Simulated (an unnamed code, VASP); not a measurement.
**Two plane-wave programs on Si3Sn**

```
Sn Si
1.0
     0.00000   -2.83284   -2.83284
     2.85603    5.65761   -2.82477
     5.67360   -2.81466    2.81466
Sn Si
2 6
Direct
  0.74741 0.49482 0.26697
  0.81509 0.63018 0.92053
  0.49928 0.99856 0.50600
  0.24226 0.48451 0.72894
  0.01002 0.02003 0.99830
  0.55248 0.10497 0.18920
  0.32024 0.64049 0.45856
  0.06322 0.12644 0.68150
```

Alike in both runs: functional LDA; k mesh 10 × 10 × 6; occupations gaussian, width 0.1 eV; no spin polarisation.

The unnamed code relaxed the structure, and its values are those at the end. VASP's run is a single point on that final structure, the one shown.

|  | VASP | unnamed code |
| --- | --- | --- |
| version | VASP 6.6.1 | unnamed code |
| potentials or method | VASP PAW LDA potentials, release 64 (Sn_d, Si), cutoff 520 eV | scalar-relativistic, plane waves, PAW |
| valence electrons in the cell | 52 | 52 |

|  | VASP | unnamed code | unnamed code less VASP |
| --- | --- | --- | --- |
| gap on the k mesh at the Fermi level (eV) | none | none | - |
| pressure (GPa) | 0.0 | 0.0 | -0.05 |
| rms of the force components (eV/Å) | 0.003 | 0.000 | -0.0029 |

LDA's correlation is that of Perdew and Zunger in VASP and of Perdew and Wang (1992) in the unnamed code. A gap of «none» marks a metal or a gap that the smearing closes.

Run times:

|  | unnamed code | VASP |
| --- | --- | --- |
| wall time | 73 s | not given |
| run on | 4 threads | 1 core |
| processor | Intel Xeon Platinum 8259CL (Skylake/Cascade Lake) | AMD EPYC 9R45 (Zen 5) |
| launch command | `dft run input.yaml --threads 4 --pin off --max-ram 12288MiB --backend cpu --events-out ev --progress --plain --runs-dir out` | `mpirun -np 1 vasp_std > vasp.out` |

Each run was timed once on a host shared with other jobs, which can slow it. The unnamed code's time covers its whole relaxation, of 5 steps. The unnamed code was a development build. These times show the scale of the cost.
